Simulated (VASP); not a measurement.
Write the native input for VASP 6.6.1 that does the following.

```yaml
Task: single point
Functional: r2SCAN
Potentials_or_basis: VASP PAW PBE potentials, release 64 (Si, W_sv)
Cutoff: 520 eV
k_mesh: 14 × 14 × 14
Occupations: gaussian, width 0.05 eV
Spin: no spin polarisation
Dipole_correction: no
Further_INCAR_settings: ALGO = Normal; EDIFF = 1e-06; NBANDS = 18
```

Si2W:

```
Si W
1.0
    -1.58222    1.58222    3.85831
     1.58222   -1.58222    3.85831
     1.58222    1.58222   -3.85831
Si W
2 1
Direct
  0.33422 0.33422 0.00000
  0.66578 0.66578 0.00000
  0.00000 0.00000 0.00000
```

These files were run (other wordings do the same):

POSCAR

```
Si2W
1.0
   -1.5822214334      1.5822214334      3.8583067761
    1.5822214334     -1.5822214334      3.8583067761
    1.5822214334      1.5822214334     -3.8583067761
Si W
2 1
Direct
    0.3342245626      0.3342245626      0.0000000000
    0.6657754374      0.6657754374      0.0000000000
    0.0000000000      0.0000000000      0.0000000000
```

INCAR.step1

```
PREC = Accurate
ENCUT = 520
ISMEAR = 0
SIGMA = 0.05
LREAL = F
LASPH = T
NELM = 80
NBANDS = 18
GGA = PE
ALGO = Normal
EDIFF = 1E-4
LWAVE = T
LCHARG = F
```

INCAR.step2

```
PREC = Accurate
ENCUT = 520
EDIFF = 1E-6
ISMEAR = 0
SIGMA = 0.05
LREAL = F
LASPH = T
NELM = 80
ALGO = Normal
ISIF = 2
LWAVE = F
LCHARG = F
METAGGA = R2SCAN
LMIXTAU = T
NBANDS = 18
ISTART = 1
```

KPOINTS

```
Automatic mesh
0
Gamma
  14 14 14
```

Potentials or basis: VASP PAW PBE potentials, release 64 (Si, W_sv).

The run is started by

```sh
$ cat potpaw_PBE.64/Si/POTCAR potpaw_PBE.64/W_sv/POTCAR > POTCAR
$ cp INCAR.step1 INCAR
$ mpirun -np 1 vasp_std > vasp.out
$ cp INCAR.step2 INCAR
$ mpirun -np 1 vasp_std > vasp.out
```

Results of the run:

```yaml
Pressure: 10.7 GPa
Largest_force: 0.015 eV/Å
Band_gap_on_the_k_mesh: zero (bands 11 and 12 overlap by 1.40 eV)
```

Caveat: the cell stands under pressure; the PAW data sets were made with another functional, which shifts forces and pressure a little; spin-orbit coupling is left out, which moves the levels of the heavy elements.

It took 9.1 min on 1 thread of Intel(R) Xeon(R) Platinum 8488C (Sapphire Rapids) (shared host), peak memory 0.32 GiB.
